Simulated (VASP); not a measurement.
# NdTl2P3 (P-3m1) in VASP: a series of runs

The runs below take NdTl2P3 through single point, with PBE.

Everything below comes from runs of VASP 6.6.1. Logs are shortened: lines on timing, memory, paths and dates and some standing lists are left out, and cuts for length are marked.

**1. The cell of the first run**

It takes space group P-3m1 (No. 164, trigonal). The conventional cell has a = 5.374 Å, b = 5.374 Å, c = 5.549 Å, α = 90.00°, β = 90.00°, γ = 120.00°. Nd (site symmetry -3m) has 8 P at 2.77 to 3.22 Å and 6 Tl at 3.64 Å within 3.7 Å. Tl (site symmetry 3m) has 8 P at 2.77 to 3.27 Å and 3 Tl at 3.56 Å and 3 Nd at 3.64 Å within 3.7 Å. Within 3.7 Å of P (site symmetry 3m) lie 5 Tl at 2.77 to 3.27 Å and 3 Nd at 3.22 Å and 6 P at 3.56 to 3.64 Å. P (site symmetry -3m) has 2 Nd at 2.77 Å and 6 Tl at 3.22 Å and 6 P at 3.64 Å within 3.7 Å.

The cell was generated, and may not be a known phase.

**2. Single point, PBE**

The input, INCAR:

```
ALGO     = Normal         # electronic algorithm
EDIFF    = 1E-6           # SCF threshold, eV
ENCUT    = 500            # plane-wave cutoff, eV
GGA      = PE             # functional
GGA_COMPAT= F            
ISIF     = 2              # what is computed and relaxed
ISMEAR   = 0              # smearing method
LASPH    = T              # aspherical terms in the spheres
LCHARG   = F              # write CHGCAR
LMAXMIX  = 6              # l up to which the mixer works
LREAL    = F              # projectors in reciprocal space
LWAVE    = F              # write WAVECAR
NBANDS   = 35             # bands
NELM     = 200            # most SCF steps
PREC     = Accurate       # precision mode
SIGMA    = 0.2            # smearing width, eV
```

The input, KPOINTS:

```
k-points
0
Gamma
  4 4 2
```

The input, POSCAR:

```
NdTl2P3
1.0
    5.3743275431      0.0000000033      0.0000000000
   -2.6871637744      4.6543041789      0.0000000000
    0.0000000000      0.0000000000      5.5490474954
Nd Tl P
1 2 3
Direct
    0.0000000000      0.0000000000      0.5000000000
    0.3333333333      0.6666666667      0.8418829232
    0.6666666667      0.3333333333      0.1581170768
    0.3333333333      0.6666666667      0.3435021152
    0.6666666667      0.3333333333      0.6564978848
    0.0000000000      0.0000000000      0.0000000000
```

Potentials or basis: VASP PAW PBE potentials, release 64 (Nd_3, Tl_d, P), 4f in core.

On the command line:

```sh
cat potpaw_PBE.64/Nd_3/POTCAR potpaw_PBE.64/Tl_d/POTCAR potpaw_PBE.64/P/POTCAR > POTCAR
mpirun -np 1 vasp_std > vasp.out
```

OUTCAR:

```text
EDIFF = 1E-6
   ENCUT = 500
   GGA = PE
   ISIF = 2
   ISMEAR = 0
   LASPH = T
   LREAL = F
   NELM = 200
   PREC = Accurate

 ion  position               nearest neighbor table
   1  0.000  0.000  0.500-   6 2.77   6 2.77   4 3.22   5 3.22   4 3.22   5 3.22   5 3.22   4 3.22
                             3 3.64   2 3.64   3 3.64   2 3.64   3 3.64   2 3.64
   2  0.333  0.667  0.842-   4 2.77   4 2.78   6 3.22   6 3.22   6 3.22   5 3.27   5 3.27   5 3.27
                             3 3.56   3 3.56   3 3.56   1 3.64   1 3.64   1 3.64
   3  0.667  0.333  0.158-   5 2.77   5 2.78   6 3.22   6 3.22   6 3.22   4 3.27   4 3.27   4 3.27
                             2 3.56   2 3.56   2 3.56   1 3.64   1 3.64   1 3.64
   4  0.333  0.667  0.344-   2 2.77   2 2.78   1 3.22   1 3.22   1 3.22   3 3.27   3 3.27   3 3.27

   5  0.667  0.333  0.656-   3 2.77   3 2.78   1 3.22   1 3.22   1 3.22   2 3.27   2 3.27   2 3.27

   6  0.000  0.000  0.000-   1 2.77   1 2.77   2 3.22   3 3.22   2 3.22   3 3.22   2 3.22   3 3.22

  LATTYP: Found a hexagonal cell.
 ALAT       =     5.3743275431
 C/A-ratio  =     1.0325101049

  Lattice vectors:

 A1 = (   5.3743275431,   0.0000000033,   0.0000000000)
 A2 = (  -2.6871637744,   4.6543041789,   0.0000000000)
 A3 = (   0.0000000000,   0.0000000000,   5.5490474954)

Analysis of symmetry for initial positions (statically):
=====================================================================
 Subroutine PRICEL returns:
 Original cell was already a primitive cell.

 Routine SETGRP: Setting up the symmetry group for a
 hexagonal supercell.

 Subroutine GETGRP returns: Found 12 space group operations
 (whereof 12 operations were pure point group operations)
 out of a pool of 24 trial point group operations.

The static configuration has the point symmetry D_3d.

Analysis of symmetry for dynamics (positions and initial velocities):
=====================================================================
 Subroutine PRICEL returns:
 Original cell was already a primitive cell.

 Routine SETGRP: Setting up the symmetry group for a
 hexagonal supercell.

 Subroutine GETGRP returns: Found 12 space group operations
 (whereof 12 operations were pure point group operations)
 out of a pool of 24 trial point group operations.

The dynamic configuration has the point symmetry D_3d.

 Subroutine INISYM returns: Found 12 space group operations
 (whereof 12 operations are pure point group operations),
 and found     1 'primitive' translations

[... 89 lines left out ...]
   IBRION =     -1    ionic relax: 0-MD 1-quasi-New 2-CG
   NFREE  =      0    steps in history (QN), initial steepest desc. (CG)
   ISIF   =      2    stress and relaxation
   ISYM   =      2    0-nonsym 1-usesym 2-fastsym
   POTIM  = 0.5000    time-step for ionic-motion
   TEBEG  =    0.0;   TEEND  =   0.0 temperature during run
   PSTRESS=    0.0 pullay stress
   NELECT =      52.0000    total number of electrons
   NUPDOWN=      -1.0000    fix difference up-down
   EMIN   =  10.00;   EMAX   =-10.00  energy-range for DOS
   EFERMI =   0.00;   METHOD = LEGACY
   ISMEAR =     0;   SIGMA  =   0.20  broadening in eV -4-tet -1-fermi 0-gaus
   EFERMI_NEDOS =   21; number of points for ismear=-14 and -15
   IALGO  =     38    algorithm
   IMIX   =      4    mixing-type and parameters
     AMIX     =   0.40;   BMIX     =  1.00
     AMIX_MAG =   1.60;   BMIX_MAG =  1.00
  volume/ion in A,a.u.               =      23.13       156.11
  Fermi-wavevector in a.u.,A,eV,Ry     =   1.180167  2.230192 18.950118  1.392794
  Thomas-Fermi vector in A             =   2.316464
   LORBIT       =      0    0 simple, 1 ext, 2 COOP (PROOUT), +10 PAW based schemes
   GGA     = PE    functional components
   LHFCALC =     F    Hartree Fock is set to
   AEXX    =    0.0000 exact exchange contribution
   IVDW    =     0    specifies the selected vdW correction
   LEPSILON=     F    determine dielectric tensor
   LRPA    =     F    only Hartree local field effects (RPA)
 non-spin polarized calculation
 Gauss-broadening in eV      SIGMA  =   0.20
  energy-cutoff  :      500.00
  volume of cell :      138.80
 maximum number of plane-waves:      3560
 NGX is ok and might be reduce to    40
   NGX = 19   NGY = 19   NGZ = 21

 number of electron      52.0000005 magnetization

 Free energy of the ion-electron system (eV)
  ---------------------------------------------------
  ext. energy  EPLUGINS =         0.00000000
  ---------------------------------------------------
  free energy    TOTEN  =       -25.56398926 eV

  energy without entropy =      -25.48397368  energy(sigma->0) =      -25.52398147

 E-fermi :   6.1272     XC(G=0): -10.3909

 val. band max:        6.1176121090   @ k =   0.0000   0.0000   0.0000
 cond. band min:       6.2031380965   @ k =   0.2500   0.2500   0.0000
 fundamental gap:      0.0855259874
 Fermi energy:         6.1271956339

 k-point     1 :       0.0000    0.0000    0.0000
  band No.  band energies     occupation
      1     -31.6365      2.00000
      2     -12.8971      2.00000
      3     -12.7978      2.00000
      4     -12.7978      2.00000
      5      -5.9393      2.00000
      6      -5.8929      2.00000
[... 293 lines left out ...]
     34      10.3570      0.00000
     35      10.6391      0.00000

------------------------ aborting loop because EDIFF is reached ----------------------------------------

  FORCE on cell =-STRESS in cart. coord.  units (eV):
  Direction    XX          YY          ZZ          XY          YZ          ZX
  --------------------------------------------------------------------------------------
  -------------------------------------------------------------------------------------
  Total        0.1368339      0.1368339      0.6663228      0.0000000     -0.0000000     -0.0000000
  in kB        1.5794540      1.5794540      7.6912673      0.0000000     -0.0000000     -0.0000000
  external PRESSURE =       3.6167251 kB  Pullay stress =       0.0000000 kB

 VOLUME and BASIS-vectors are now :
 -----------------------------------------------------------------------------
  energy-cutoff  :      500.00
  volume of cell :      138.80
      direct lattice vectors                 reciprocal lattice vectors
     5.374327543  0.000000003  0.000000000     0.186069790  0.107427444  0.000000000
    -2.687163774  4.654304179  0.000000000    -0.000000000  0.214854887  0.000000000
     0.000000000  0.000000000  5.549047495     0.000000000  0.000000000  0.180211108

 POSITION                                       TOTAL-FORCE (eV/Angst)
 -----------------------------------------------------------------------------------
      0.00000      0.00000      2.77452         0.000000      0.000000      0.000000
     -0.00000      3.10287      4.67165        -0.000000      0.000000      0.079525
      2.68716      1.55143      0.87740         0.000000     -0.000000     -0.079525
     -0.00000      3.10287      1.90611        -0.000000      0.000000      0.044158
      2.68716      1.55143      3.64294         0.000000     -0.000000     -0.044158
      0.00000      0.00000      0.00000         0.000000      0.000000      0.000000
 -----------------------------------------------------------------------------------
    total drift:                                0.000000     -0.000000     -0.000000

  FREE ENERGIE OF THE ION-ELECTRON SYSTEM (eV)
  ---------------------------------------------------
  free  energy   TOTEN  =       -25.5639892590 eV

  energy  without entropy=      -25.4839736783  energy(sigma->0) =      -25.52398147
```

OSZICAR:

```text
N       E                     dE             d eps       ncg     rms          rms(c)
DAV:   1     0.298066096933E+03    0.29807E+03   -0.24744E+04   560   0.132E+03
DAV:   2    -0.110954150265E+02   -0.30916E+03   -0.30136E+03   635   0.304E+02
DAV:   3    -0.262355225685E+02   -0.15140E+02   -0.14915E+02   829   0.544E+01
DAV:   4    -0.266777694739E+02   -0.44225E+00   -0.44087E+00   802   0.731E+00
DAV:   5    -0.266875902985E+02   -0.98208E-02   -0.98183E-02   778   0.974E-01    0.910E+00
DAV:   6    -0.256506513516E+02    0.10369E+01   -0.20023E+00   650   0.912E+00    0.614E+00
DAV:   7    -0.255778123004E+02    0.72839E-01   -0.86444E-01   672   0.421E+00    0.292E+00
DAV:   8    -0.255667370302E+02    0.11075E-01   -0.13587E-01   625   0.202E+00    0.449E-01
DAV:   9    -0.255640332743E+02    0.27038E-02   -0.12272E-02   640   0.608E-01    0.152E-01
DAV:  10    -0.255640808529E+02   -0.47579E-04   -0.31779E-03   700   0.269E-01    0.114E-01
DAV:  11    -0.255639776798E+02    0.10317E-03   -0.65706E-04   656   0.135E-01    0.344E-02
DAV:  12    -0.255639875077E+02   -0.98279E-05   -0.62089E-05   695   0.373E-02    0.121E-02
DAV:  13    -0.255639899070E+02   -0.23993E-05   -0.10444E-05   669   0.187E-02    0.891E-03
DAV:  14    -0.255639892590E+02    0.64803E-06   -0.27699E-06   476   0.788E-03
   1 F= -.25563989E+02 E0= -.25523981E+02  d E =-.800156E-01
```

stdout:

```text
POSCAR found type information on POSCAR NdTlP
 POSCAR found :  3 types and       6 ions
 scaLAPACK will be used
 LDA part: xc-table for (Slater+PW92), standard interpolation
 POSCAR, INCAR and KPOINTS ok, starting setup
 FFT: planning ... GRIDC
 FFT: planning ... GRID_SOFT
 FFT: planning ... GRID
 WAVECAR not read
 entering main loop
```

Wall time 30 s (1 thread of AMD EPYC 7R13 (Zen 3), shared host); peak memory 0.22 GiB.

Results:

```
Free energy            : -25.5640 eV
Pressure               : 0.4 GPa
Largest force          : 0.080 eV/Å
Band gap on the k mesh : zero (bands 26 and 27 overlap by 0.70 eV)
```

Forces in eV/Å, atoms in the order of the input:
```
Nd   0.000  0.000  0.000
Tl   0.000  0.000  0.080
Tl   0.000  0.000 -0.080
P    0.000  0.000  0.044
P    0.000  0.000 -0.044
P    0.000  0.000  0.000
```

Levels at points of the mesh, in eV from the Fermi level:
```tsv
k point	band 22	band 23	band 24	band 25	band 26	band 27	band 28	band 29	band 30	band 31
(0.00, 0.00, 0.00)	-2.51	-1.96	-1.96	-1.80	-0.07	-0.07	-0.01	0.62	0.62	3.08
(0.50, 0.00, 0.00)	-3.07	-1.98	-1.41	-0.85	-0.49	0.37	0.70	1.00	2.40	3.12
(0.00, 0.00, 0.50)	-2.88	-2.30	-2.30	-1.22	-1.22	1.21	1.21	1.25	2.15	2.89
(0.50, 0.00, 0.50)	-2.31	-1.70	-0.35	-0.15	-0.08	1.17	1.79	2.10	2.34	2.47
```

Caveat: the k points lie up to 0.57 Å⁻¹ apart, too coarse for converged energies and pressures of a metal; spin-orbit coupling is left out, which moves the levels of the heavy elements; the 4f electrons are frozen in the core, so they carry no moment and show no levels. Spin polarisation is off, so any magnetic state and its effect on volume and gap are missing.

**3. Single point, PBE**

The input, INCAR:

```
ALGO = Normal
EDIFF = 1E-6
ENCUT = 500
GGA = PE
GGA_COMPAT = F
ISIF = 2
ISMEAR = 0
LASPH = T
LCHARG = T
LELF = T
LMAXMIX = 6
LREAL = F
LVHAR = T
LWAVE = F
NBANDS = 35
NELM = 200
PREC = Accurate
SIGMA = 0.2
```

KPOINTS is that of step 2.

The input, POSCAR:

```
NdTl2P3
1.0
    5.3613337886      0.0000000000      0.0000000000
   -2.6806668943      4.6430512591      0.0000000000
    0.0000000000      0.0000000000      5.5849594774
Nd Tl P
1 2 3
Direct
    0.0000000000      0.0000000000      0.0000000000
    0.6666666667      0.3333333333      0.6471092119
    0.3333333333      0.6666666667      0.3528907881
    0.6666666667      0.3333333333      0.1448534875
    0.3333333333      0.6666666667      0.8551465125
    0.0000000000      0.0000000000      0.5000000000
```

Potentials or basis: VASP PAW PBE potentials, release 64 (Nd_3, Tl_d, P), 4f in core.

On the command line:

```sh
cat potpaw_PBE.64/Nd_3/POTCAR potpaw_PBE.64/Tl_d/POTCAR potpaw_PBE.64/P/POTCAR > POTCAR
mpirun -np 1 vasp_std > vasp.out
```

OUTCAR:

```text
EDIFF = 1E-6
   ENCUT = 500
   GGA = PE
   ISIF = 2
   ISMEAR = 0
   LASPH = T
   LREAL = F
   NELM = 200
   PREC = Accurate

 ion  position               nearest neighbor table
   1  0.000  0.000  0.000-   6 2.79   6 2.79   4 3.20   5 3.20   4 3.20   5 3.20   4 3.20   5 3.20
                             2 3.67   3 3.67   3 3.67   2 3.67   2 3.67   3 3.67
   2  0.667  0.333  0.647-   4 2.78   4 2.81   6 3.20   6 3.20   6 3.20   5 3.31   5 3.31   5 3.31
                             3 3.50   3 3.50   3 3.50   1 3.67   1 3.67   1 3.67
   3  0.333  0.667  0.353-   5 2.78   5 2.81   6 3.20   6 3.20   6 3.20   4 3.31   4 3.31   4 3.31
[... 499 lines left out ...]
  -------------------------------------------------------------------------------------
  Total        0.3843702      0.3843702      0.1046408      0.0000000      0.0000000     -0.0000000
  in kB        4.4295941      4.4295941      1.2059108      0.0000000      0.0000000     -0.0000000
  external PRESSURE =       3.3550330 kB  Pullay stress =       0.0000000 kB

 VOLUME and BASIS-vectors are now :
 -----------------------------------------------------------------------------
  energy-cutoff  :      500.00
  volume of cell :      139.03
      direct lattice vectors                 reciprocal lattice vectors
     5.361333789  0.000000000  0.000000000     0.186520750  0.107687805  0.000000000
    -2.680666894  4.643051259  0.000000000     0.000000000  0.215375611  0.000000000
     0.000000000  0.000000000  5.584959477     0.000000000  0.000000000  0.179052329

 POSITION                                       TOTAL-FORCE (eV/Angst)
 -----------------------------------------------------------------------------------
      0.00000      0.00000      0.00000         0.000000      0.000000      0.000000
      2.68067      1.54768      3.61408        -0.000000      0.000000     -0.012247
     -0.00000      3.09537      1.97088        -0.000000     -0.000000      0.012247
      2.68067      1.54768      0.80900         0.000000      0.000000     -0.059610
     -0.00000      3.09537      4.77596        -0.000000      0.000000      0.059610
      0.00000      0.00000      2.79248         0.000000      0.000000      0.000000
 -----------------------------------------------------------------------------------
    total drift:                               -0.000000     -0.000000      0.000000

  FREE ENERGIE OF THE ION-ELECTRON SYSTEM (eV)
  ---------------------------------------------------
  free  energy   TOTEN  =       -25.5775479706 eV

  energy  without entropy=      -25.4906951213  energy(sigma->0) =      -25.53412155
```

OSZICAR:

```text
N       E                     dE             d eps       ncg     rms          rms(c)
DAV:   1     0.288537417610E+03    0.28854E+03   -0.25062E+04   560   0.134E+03
DAV:   2    -0.128314160096E+02   -0.30137E+03   -0.29435E+03   657   0.293E+02
DAV:   3    -0.263861212256E+02   -0.13555E+02   -0.13423E+02   783   0.526E+01
DAV:   4    -0.267144872608E+02   -0.32837E+00   -0.32713E+00   845   0.669E+00
DAV:   5    -0.267179696846E+02   -0.34824E-02   -0.34816E-02   719   0.732E-01    0.897E+00
DAV:   6    -0.256647716279E+02    0.10532E+01   -0.19770E+00   623   0.915E+00    0.604E+00
DAV:   7    -0.255916826874E+02    0.73089E-01   -0.88705E-01   661   0.421E+00    0.288E+00
DAV:   8    -0.255843096631E+02    0.73730E-02   -0.17652E-01   620   0.220E+00    0.556E-01
DAV:   9    -0.255777299590E+02    0.65797E-02   -0.27844E-02   645   0.800E-01    0.182E-01
DAV:  10    -0.255778210818E+02   -0.91123E-04   -0.68881E-03   626   0.389E-01    0.159E-01
DAV:  11    -0.255775742802E+02    0.24680E-03   -0.86877E-04   685   0.140E-01    0.840E-02
DAV:  12    -0.255775433110E+02    0.30969E-04   -0.28777E-04   634   0.790E-02    0.199E-02
DAV:  13    -0.255775494209E+02   -0.61099E-05   -0.44939E-05   704   0.327E-02    0.204E-02
DAV:  14    -0.255775482936E+02    0.11273E-05   -0.53648E-06   586   0.111E-02    0.125E-02
DAV:  15    -0.255775479706E+02    0.32302E-06   -0.57409E-06   554   0.986E-03
   1 F= -.25577548E+02 E0= -.25534122E+02  d E =-.868528E-01
```

It took 36 s on 1 thread of AMD EPYC 7R13 (Zen 3), shared host; peak memory 0.22 GiB.

What came out:

| Quantity | Value |
| --- | --- |
| Free energy | -25.5775 eV |
| Pressure | 0.3 GPa |
| Largest force | 0.060 eV/Å |
| Band gap on the k mesh | zero (bands 26 and 27 overlap by 0.78 eV) |

Forces in eV/Å, atoms in the order of the input:
```
Nd   0.000  0.000  0.000
Tl   0.000  0.000 -0.012
Tl   0.000  0.000  0.012
P    0.000  0.000 -0.060
P    0.000  0.000  0.060
P    0.000  0.000  0.000
```

Stress tensor (GPa, compression positive):
```
0.44 0.00 0.00
0.00 0.44 0.00
0.00 0.00 0.12
```

Caveat: the k points lie up to 0.56 Å⁻¹ apart, too coarse for converged energies and pressures of a metal; spin-orbit coupling is left out, which moves the levels of the heavy elements; the 4f electrons are frozen in the core, so they carry no moment and show no levels. Spin polarisation is off, so any magnetic state and its effect on volume and gap are missing.

**4. Single point, PBE**

This run uses another cell than the first one, of 30.15 Å³/atom.

The input, INCAR:

```
ALGO = Normal ; EDIFF = 1E-6
ENCUT = 500 ; GGA = PE
GGA_COMPAT = F ; ISIF = 2
ISMEAR = 0 ; LASPH = T
LCHARG = F ; LMAXMIX = 6
LREAL = F ; LWAVE = F
NBANDS = 35 ; NELM = 200
PREC = Accurate ; SIGMA = 0.2
```

The input, KPOINTS:

```
k-points
0
Gamma
  3 3 3
```

The input, POSCAR:

```
NdTl2P3
1.0
    5.7401152801     -0.0000000029      0.0000000000
   -2.8700576375      4.9710856547      0.0000000000
    0.0000000000      0.0000000000      6.3387584726
Nd Tl P
1 2 3
Direct
    0.0000000000      0.0000000000      0.5000000000
    0.3333333333      0.6666666667      0.8959282544
    0.6666666667      0.3333333333      0.1040717456
    0.5000000000      0.0000000000      0.5000000000
    0.0000000000      0.5000000000      0.5000000000
    0.5000000000      0.5000000000      0.5000000000
```

On the command line:

```sh
cat potpaw_PBE.64/Nd_3/POTCAR potpaw_PBE.64/Tl_d/POTCAR potpaw_PBE.64/P/POTCAR > POTCAR
mpirun -np 1 vasp_std > vasp.out
```

Run time: 41 s. Hardware: 1 thread of AMD EPYC 7R13 (Zen 3), shared host; peak memory 0.26 GiB.

Results (log left out):

```yaml
Free_energy: -25.4651 eV
Pressure: -0.1 GPa
Largest_force: 0.030 eV/Å
Band_gap_on_the_k_mesh: zero (bands 26 and 27 overlap by 0.83 eV)
```

Forces on the atoms (eV/Å):
```
Nd   0.000  0.000  0.000
Tl   0.000  0.000  0.030
Tl   0.000  0.000 -0.030
P    0.000  0.000  0.000
P    0.000  0.000  0.000
P    0.000  0.000  0.000
```

Levels at points of the mesh, in eV from the Fermi level:
```
           k point  band 23  band 24  band 25  band 26  band 27  band 28  band 29  band 30
(0.00, 0.00, 0.00)    -1.48    -0.45    -0.45     0.73     0.73     1.30     1.78     1.78
```

Caveat: the k points lie up to 0.42 Å⁻¹ apart, too coarse for converged energies and pressures of a metal; spin-orbit coupling is left out, which moves the levels of the heavy elements; the 4f electrons are frozen in the core, so they carry no moment and show no levels. Spin polarisation is off, so any magnetic state and its effect on volume and gap are missing.

**5. Summary**

```tsv
cell	k mesh	gap on the mesh (eV)	pressure (GPa)	largest force (eV/Å)
a = 5.374, b = 5.374, c = 5.549 Å, angles 90.0, 90.0, 120.0°, 6 atoms, atomic positions A	4 × 4 × 2	none	0.4	0.08
a = 5.361, b = 5.361, c = 5.585 Å, angles 90.0, 90.0, 120.0°, 6 atoms, atomic positions B	4 × 4 × 2	none	0.3	0.06
a = 5.740, b = 5.740, c = 6.339 Å, angles 90.0, 90.0, 120.0°, 6 atoms, atomic positions C	3 × 3 × 3	none	-0.1	0.03
```

Alike in all rows: task single point; level PBE; potentials or basis VASP PAW PBE potentials, release 64 (Nd_3, Tl_d, P), 4f in core; no spin polarisation; cutoff (eV) 500; smearing gaussian 0.2 eV.

Caveats: all runs use coarse meshes; spin-orbit coupling is left out, which moves the levels of the heavy elements; the 4f electrons are frozen in the core, so they carry no moment and show no levels.

Absolute energies hang on the potentials; compare differences alone.

The gap in the log of VASP goes by the Fermi energy; the results here count the filled bands.